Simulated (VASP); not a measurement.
# TiSi10N16 (a cell with a defect) in VASP: settings compared

Aim: see how the results for TiSi10N16 (a cell with a defect) move with the level of theory and the settings. Levels: PBE, PBE0. Tasks: single point.

All numbers are computed with VASP 6.6.1; they aren't measurements. Logs are shortened: lines on timing, memory, paths and dates and some standing lists are left out, and cuts for length are marked.

## 1. The cell of the first run

The cell holds a defect, 27 atoms: a = 7.663 Å, b = 7.663 Å, c = 5.852 Å, α = 90.00°, β = 90.00°, γ = 120.00°.

## 2. Single point, PBE

INCAR reads:

```
  PREC = Accurate
  ENCUT = 520
  EDIFF = 1E-6
  ISMEAR = -1
  SIGMA = 0.01
  LREAL = F
  LASPH = T
  NELM = 120
  ALGO = Normal
  ISIF = 2
  LWAVE = F
  LCHARG = T
  GGA = PE
  LELF = T
  LVHAR = T
  NELECT = 136.0
  NBANDS = 85
  GGA_COMPAT = F
```

KPOINTS reads:

```
Automatic mesh
0
Gamma
  1 1 1
```

POSCAR reads:

```
TiSi10N16
1.0
    7.6633883300      0.0000000000      0.0000000000
   -3.8316941700      6.6366889800      0.0000000000
    0.0000000000      0.0000000000      5.8522780000
Si Ti N
10 1 16
Direct
    0.2080182319      0.8087742271      0.3766451286
    0.8081603108      0.5841335961      0.1271175088
    0.1828223332      0.4074533262      0.3732657608
    0.5912552372      0.7741652525      0.3756774712
    0.7753162588      0.1780240122      0.1155888357
    0.2225842213      0.8442039422      0.8786059035
    0.8122611507      0.5882785847      0.6273403280
    0.1848323241      0.4158624893      0.8729997105
    0.5308325180      0.6627913427      0.8740890299
    0.7780409447      0.1770944824      0.6365618653
    0.4700367592      0.1972441384      0.3859850814
    0.3305998059      0.6668508971      0.3780715817
    0.6731618677      0.3293258139      0.1374032471
    0.9501124979      0.6574047711      0.3761885543
    0.2750313331      0.9496010765      0.1399125264
    0.6739448853      0.7129961965      0.1316263513
    0.3474181979      0.3280075361      0.3694937253
    0.0380233970      0.3273403359      0.1250533553
    0.6930601063      0.0373064040      0.3761355834
    0.3145949638      0.6819861551      0.8765458510
    0.6799499322      0.3330553845      0.6197866882
    0.9514311865      0.6712445036      0.8783639465
    0.2722059738      0.9488348812      0.6153072359
    0.6791888990      0.7178358085      0.6196708359
    0.3949254407      0.4078798944      0.8663576816
    0.0392377438      0.3236002179      0.6221744763
    0.7186744346      0.0460042652      0.8764240181
```

Potentials or basis: VASP PAW PBE potentials, release 64 (Si, Ti_sv, N).

On the command line:

```sh
> cat potpaw_PBE.64/Si/POTCAR potpaw_PBE.64/Ti_sv/POTCAR potpaw_PBE.64/N/POTCAR > POTCAR
> mpirun -np 1 vasp_gam > vasp.out
```

OUTCAR:

```text
PREC = Accurate
   ENCUT = 520
   EDIFF = 1E-6
   ISMEAR = -1
   LREAL = F
   LASPH = T
   NELM = 120
   ISIF = 2
   GGA = PE
   NELECT = 136.0

 ion  position               nearest neighbor table
   1  0.208  0.809  0.377-  15 1.67  23 1.68  14 1.72  12 1.76  11 2.63   6 2.92   6 2.95   3 2.98
                             7 3.01   2 3.03   4 3.08
   2  0.808  0.584  0.127-  13 1.69  14 1.74  22 1.74  16 1.75   9 2.89   7 2.93   7 2.93   5 3.00
                             1 3.03   4 3.07   6 3.14
   3  0.183  0.407  0.373-  17 1.65  12 1.73  18 1.74  26 1.74   8 2.93   8 2.93   4 2.98   1 2.98
                             5 3.10  10 3.10
   4  0.591  0.774  0.376-  16 1.72  24 1.72  12 1.74  19 1.76   3 2.98   9 3.01   9 3.03   2 3.07
                             1 3.08   7 3.08  10 3.08   5 3.09
   5  0.775  0.178  0.116-  27 1.65  13 1.70  18 1.75  19 1.79  10 2.80  11 2.89   2 3.00  10 3.05
                             8 3.08   4 3.09   3 3.10
   6  0.223  0.844  0.879-  15 1.68  23 1.69  20 1.71  22 1.82   1 2.92   1 2.95   7 3.12   2 3.14
                             8 3.15
   7  0.812  0.588  0.627-  21 1.69  14 1.73  22 1.74  24 1.74   9 2.88   2 2.93   2 2.93   1 3.01
                            10 3.03   4 3.08   6 3.12
   8  0.185  0.416  0.873-  25 1.64  26 1.76  20 1.77  18 1.77   9 2.37   3 2.93   3 2.93  10 3.05
                             5 3.08   6 3.15
   9  0.531  0.663  0.874-  25 1.69  20 1.74  16 1.79  24 1.79   8 2.37   7 2.88   2 2.89   4 3.01
                             4 3.03
  10  0.778  0.177  0.637-  27 1.65  21 1.70  26 1.74  19 1.79   5 2.80  11 2.85   7 3.03   8 3.05
                             5 3.05   4 3.08   3 3.10
  11  0.470  0.197  0.386-  17 1.68  21 1.97  13 2.00  23 2.20  15 2.25   1 2.63  10 2.85   5 2.89

  12  0.331  0.667  0.378-   3 1.73   4 1.74   1 1.76
  13  0.673  0.329  0.137-   2 1.69   5 1.70  11 2.00
  14  0.950  0.657  0.376-   1 1.72   7 1.73   2 1.74
  15  0.275  0.950  0.140-   1 1.67   6 1.68  11 2.25
  16  0.674  0.713  0.132-   4 1.72   2 1.75   9 1.79
  17  0.347  0.328  0.369-   3 1.65  11 1.68
  18  0.038  0.327  0.125-   3 1.74   5 1.75   8 1.77
  19  0.693  0.037  0.376-   4 1.76  10 1.79   5 1.79
  20  0.315  0.682  0.877-   6 1.71   9 1.74   8 1.77
  21  0.680  0.333  0.620-   7 1.69  10 1.70  11 1.97
  22  0.951  0.671  0.878-   7 1.74   2 1.74   6 1.82
  23  0.272  0.949  0.615-   1 1.68   6 1.69  11 2.20
  24  0.679  0.718  0.620-   4 1.72   7 1.74   9 1.79
  25  0.395  0.408  0.866-   8 1.64   9 1.69
  26  0.039  0.324  0.622-  10 1.74   3 1.74   8 1.76
  27  0.719  0.046  0.876-  10 1.65   5 1.65

  LATTYP: Found a hexagonal cell.
 ALAT       =     7.6633883300
 C/A-ratio  =     0.7636671597

  Lattice vectors:

 A1 = (   7.6633883300,   0.0000000000,   0.0000000000)
 A2 = (  -3.8316941700,   6.6366889800,   0.0000000000)
 A3 = (   0.0000000000,   0.0000000000,   5.8522780000)

Analysis of symmetry for initial positions (statically):
=====================================================================
 Subroutine PRICEL returns:
 Original cell was already a primitive cell.

 Routine SETGRP: Setting up the symmetry group for a
 hexagonal supercell.

 Subroutine GETGRP returns: Found  1 space group operations
 (whereof  1 operations were pure point group operations)
 out of a pool of 24 trial point group operations.

The static configuration has the point symmetry C_1 .

Analysis of symmetry for dynamics (positions and initial velocities):
=====================================================================
 Subroutine PRICEL returns:
 Original cell was already a primitive cell.

 Routine SETGRP: Setting up the symmetry group for a
 hexagonal supercell.

 Subroutine GETGRP returns: Found  1 space group operations
 (whereof  1 operations were pure point group operations)
 out of a pool of 24 trial point group operations.

The dynamic configuration has the point symmetry C_1 .

 Subroutine INISYM returns: Found  1 space group operations
 (whereof  1 operations are pure point group operations),
 and found     1 'primitive' translations

----------------------------------------------------------------------------------------

                                     Primitive cell

  volume of cell :     297.6441

  direct lattice vectors                    reciprocal lattice vectors
     7.663388330  0.000000000  0.000000000     0.130490582  0.075338772  0.000000000
    -3.831694170  6.636688980  0.000000000     0.000000000  0.150677545  0.000000000
     0.000000000  0.000000000  5.852278000     0.000000000  0.000000000  0.170873632

  length of vectors
     7.663388330  7.663388339  5.852278000     0.150677545  0.150677545  0.170873632

  position of ions in fractional coordinates (direct lattice)
     0.208018232  0.808774227  0.376645129
     0.808160311  0.584133596  0.127117509
     0.182822333  0.407453326  0.373265761
     0.591255237  0.774165252  0.375677471
     0.775316259  0.178024012  0.115588836
     0.222584221  0.844203942  0.878605904
[... 19 lines left out ...]
     0.039237744  0.323600218  0.622174476
     0.718674435  0.046004265  0.876424018

  ion indices of the primitive-cell ions
   primitive index   ion index
                 1           1
                 2           2
                 3           3
                 4           4
                 5           5
                 6           6
[... 19 lines left out ...]
                26          26
                27          27

----------------------------------------------------------------------------------------

 KPOINTS: Automatic mesh

Automatic generation of k-mesh.
 Grid dimensions read from file:
 generate k-points for:    1    1    1

 Generating k-lattice:

  Cartesian coordinates                     Fractional coordinates (reciprocal lattice)
     0.130490582  0.075338772  0.000000000     1.000000000  0.000000000  0.000000000
     0.000000000  0.150677545  0.000000000     0.000000000  1.000000000  0.000000000
     0.000000000  0.000000000  0.170873632     0.000000000  0.000000000  1.000000000

  Length of vectors
     0.150677545  0.150677545  0.170873632

  Shift w.r.t. Gamma in fractional coordinates (k-lattice)
     0.000000000  0.000000000  0.000000000

 Subroutine IBZKPT returns following result:
 ===========================================

 Found      1 irreducible k-points:

 Following reciprocal coordinates:
            Coordinates               Weight
  0.000000  0.000000  0.000000      1.000000
   k-points           NKPTS =      1   k-points in BZ     NKDIM =      1   number of bands    NBANDS=     85
   number of dos      NEDOS =    301   number of ions     NIONS =     27
   total plane-waves  NPLWV = 172800
   dimension x,y,z NGX =    60 NGY =   60 NGZ =   48
   dimension x,y,z NGXF=   120 NGYF=  120 NGZF=   96
   ions per type =              10   1  16
   NGX,Y,Z   is equivalent  to a cutoff of  13.02, 13.02, 13.64 a.u.
   NGXF,Y,Z  is equivalent  to a cutoff of  26.03, 26.03, 27.27 a.u.
 SYSTEM =  unknown system
   PREC   = accura    normal or accurate (medium, high low for compatibility)
   ISTART =      0    job   : 0-new  1-cont  2-samecut
   ICHARG =      2    charge: 1-file 2-atom 10-const
   ISPIN  =      1    spin polarized calculation?
   LNONCOLLINEAR =      F non collinear calculations
   LSORBIT =      F    spin-orbit coupling
   LASPH  =      T    aspherical Exc in radial PAW
   ENCUT  =  520.0 eV  38.22 Ry    6.18 a.u.  14.25 14.25 10.88*2*pi/ulx,y,z
   NELM   =    120;   NELMIN=  2; NELMDL= -5     # of ELM steps
   EDIFF  = 0.1E-05   stopping-criterion for ELM
   LREAL  =      F    real-space projection
   EDIFFG = 0.1E-04   stopping-criterion for IOM
   NSW    =      0    number of steps for IOM
   IBRION =     -1    ionic relax: 0-MD 1-quasi-New 2-CG
   NFREE  =      0    steps in history (QN), initial steepest desc. (CG)
   ISIF   =      2    stress and relaxation
   ISYM   =      2    0-nonsym 1-usesym 2-fastsym
   POTIM  = 0.5000    time-step for ionic-motion
   TEBEG  =    0.0;   TEEND  =   0.0 temperature during run
   PSTRESS=    0.0 pullay stress
   NELECT =     136.0000    total number of electrons
   NUPDOWN=      -1.0000    fix difference up-down
   EMIN   =  10.00;   EMAX   =-10.00  energy-range for DOS
   EFERMI =   0.00;   METHOD = LEGACY
   ISMEAR =    -1;   SIGMA  =   0.01  broadening in eV -4-tet -1-fermi 0-gaus
   EFERMI_NEDOS =   21; number of points for ismear=-14 and -15
   IALGO  =     38    algorithm
   IMIX   =      4    mixing-type and parameters
     AMIX     =   0.40;   BMIX     =  1.00
     AMIX_MAG =   1.60;   BMIX_MAG =  1.00
  volume/ion in A,a.u.               =      11.02        74.39
  Fermi-wavevector in a.u.,A,eV,Ry     =   1.260923  2.382800 21.632283  1.589928
  Thomas-Fermi vector in A             =   2.394409
   LORBIT       =      0    0 simple, 1 ext, 2 COOP (PROOUT), +10 PAW based schemes
   GGA     = PE    functional components
   LHFCALC =     F    Hartree Fock is set to
   AEXX    =    0.0000 exact exchange contribution
   IVDW    =     0    specifies the selected vdW correction
   LEPSILON=     F    determine dielectric tensor
   LRPA    =     F    only Hartree local field effects (RPA)
 non-spin polarized calculation
  energy-cutoff  :      520.00
  volume of cell :      297.64
 maximum number of plane-waves:      3980
 NGX is ok and might be reduce to    60
   NGX = 29   NGY = 29   NGZ = 21

 number of electron     136.0000002 magnetization

 Free energy of the ion-electron system (eV)
  ---------------------------------------------------
  ext. energy  EPLUGINS =         0.00000000
  ---------------------------------------------------
  free energy    TOTEN  =      -186.31242860 eV

  energy without entropy =     -186.31242860  energy(sigma->0) =     -186.31242860

 E-fermi :   7.0879     XC(G=0): -10.6870

 val. band max:        6.7872809457   @ k =   0.0000   0.0000   0.0000
 cond. band min:       8.6873787709   @ k =   0.0000   0.0000   0.0000
 fundamental gap:      1.9000978252
 Fermi energy:         7.0879053977

 k-point     1 :       0.0000    0.0000    0.0000
  band No.  band energies     occupation
      1     -49.8817      2.00000
      2     -26.3403      2.00000
      3     -26.3052      2.00000
      4     -26.1080      2.00000
      5     -12.2842      2.00000
      6     -11.1198      2.00000
[... 72 lines left out ...]
     79      11.3445      0.00000
     80      11.5931      0.00000
 [bands above 80 left out]

------------------------ aborting loop because EDIFF is reached ----------------------------------------

  FORCE on cell =-STRESS in cart. coord.  units (eV):
  Direction    XX          YY          ZZ          XY          YZ          ZX
  --------------------------------------------------------------------------------------
  -------------------------------------------------------------------------------------
  Total       53.8947923     55.1798080     60.2463910     -5.2251387      0.2077389      0.0757888
  in kB      290.1082890    297.0253526    324.2980756    -28.1262063      1.1182301      0.4079606
  external PRESSURE =     303.8105724 kB  Pullay stress =       0.0000000 kB

 VOLUME and BASIS-vectors are now :
 -----------------------------------------------------------------------------
  energy-cutoff  :      520.00
  volume of cell :      297.64
      direct lattice vectors                 reciprocal lattice vectors
     7.663388330  0.000000000  0.000000000     0.130490582  0.075338772  0.000000000
    -3.831694170  6.636688980  0.000000000     0.000000000  0.150677545  0.000000000
     0.000000000  0.000000000  5.852278000     0.000000000  0.000000000  0.170873632

 POSITION                                       TOTAL-FORCE (eV/Angst)
 -----------------------------------------------------------------------------------
     -1.50485      5.36758      2.20423         0.015713      0.023594     -0.000011
      3.95502      3.87671      0.74393         0.018927      0.057586     -0.007242
     -0.16020      2.70414      2.18446        -0.010614     -0.009310      0.034180
      1.56465      5.13789      2.19857         0.001926      0.007794      0.007209
      5.25942      1.18149      0.67646         0.005573     -0.013005      0.029818
     -1.52898      5.60272      5.14185         0.022522     -0.000716     -0.022607
[... 19 lines left out ...]
     -0.93924      2.14763      3.64114        -0.037536      0.019506      0.035186
      5.33121      0.30532      5.12908        -0.022879      0.009526     -0.022529
 -----------------------------------------------------------------------------------
    total drift:                                0.000402     -0.000789      0.000549

  FREE ENERGIE OF THE ION-ELECTRON SYSTEM (eV)
  ---------------------------------------------------
  free  energy   TOTEN  =      -186.3124286014 eV

  energy  without entropy=     -186.3124286014  energy(sigma->0) =     -186.31242860
```

Run time: 86 s. Hardware: 1 thread of Intel Xeon (Emerald Rapids), shared host; peak memory 0.38 GiB.

What came out:

```
Free energy   : -186.3124 eV
Largest force : 0.253 eV/Å
```

Forces on the atoms (eV/Å):
```
Si   0.016  0.024  0.000
Si   0.019  0.058 -0.007
Si  -0.011 -0.009  0.034
Si   0.002  0.008  0.007
Si   0.006 -0.013  0.030
Si   0.023 -0.001 -0.023
Si  -0.005  0.009 -0.006
Si  -0.040 -0.029  0.035
Si   0.023  0.006  0.026
Si  -0.046 -0.006 -0.017
Ti   0.004 -0.023 -0.252
N   -0.010 -0.009 -0.015
N    0.037  0.047 -0.016
N    0.013  0.034  0.001
N    0.018 -0.012 -0.011
N    0.008  0.001  0.007
N   -0.067 -0.015  0.085
N    0.003 -0.013  0.022
N    0.015  0.012  0.004
N   -0.005 -0.010  0.012
N   -0.017  0.009 -0.051
N    0.008  0.019 -0.012
N    0.049 -0.019  0.006
N   -0.022 -0.035  0.018
N    0.041 -0.060  0.108
N   -0.038  0.020  0.035
N   -0.023  0.010 -0.023
```

Caveat: the k points lie up to 1.07 Å⁻¹ apart, too coarse for converged energies, forces and pressures; the cell carries a net charge on a neutralising background, which shifts energy and pressure; the cell is charged against a uniform background, so pressure and absolute levels hang on convention.

(Part 1 of 2 ends here.)
